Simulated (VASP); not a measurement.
Set up this calculation in VASP 6.6.1, as the native input.

* Task: single point
* Functional: PBE
* Potentials or basis: VASP PAW PBE potentials, release 64 (Ga_d, As)
* Cutoff: 500 eV
* k mesh: 3 × 3 × 3
* Occupations: gaussian, width 0.2 eV
* Spin: no spin polarisation
* Dipole correction: no
* Further INCAR settings: ALGO = Normal; EDIFF = 1e-06; NBANDS = 58

The structure of Ga7As lies in POSCAR:

```
Ga7As
1.0
    4.2068752379      2.4288405510      2.6892391710
   -4.2068752379      2.4288405510      2.6892391710
    0.0000000000     -4.8576811021      2.6892391710
Ga As
7 1
Direct
    0.1701709509      0.8298290491      0.5000000000
    0.5000000000      0.1701709509      0.8298290491
    0.8298290491      0.5000000000      0.1701709509
    0.8298290491      0.1701709509      0.5000000000
    0.5000000000      0.8298290491      0.1701709509
    0.1701709509      0.5000000000      0.8298290491
    0.0000000000      0.0000000000      0.0000000000
    0.5000000000      0.5000000000      0.5000000000
```

The cell was generated, and may not be a known phase.

The input as run:

INCAR

```
SYSTEM = Ga7As
PREC = Accurate
ENCUT = 500
EDIFF = 1E-6
ISMEAR = 0
SIGMA = 0.2
LREAL = .False.
LASPH = .True.
NELM = 120
ALGO = Normal
ISIF = 2
LWAVE = .False.
LCHARG = .True.
GGA = PE
LELF = .True.
LVHAR = .True.
NBANDS = 58
GGA_COMPAT = .False.
```

KPOINTS

```
regular mesh
0
Gamma
  3 3 3
  0 0 0
```

Potentials or basis: VASP PAW PBE potentials, release 64 (Ga_d, As).

Command:

```sh
$ cat potpaw_PBE.64/Ga_d/POTCAR potpaw_PBE.64/As/POTCAR > POTCAR
$ mpirun -np 1 vasp_std > vasp.out
```

Results of the run:

The pressure is 0.5 GPa, the largest force is 0.004 eV/Å and the band gap on the k mesh is zero (bands 48 and 49 overlap by 0.96 eV).

Caveat: the k points lie up to 0.39 Å⁻¹ apart, too coarse for converged energies and pressures of a metal.

Wall time 70 s on 1 thread of Intel Xeon 8481C, on a shared host, peak memory 0.25 GiB.
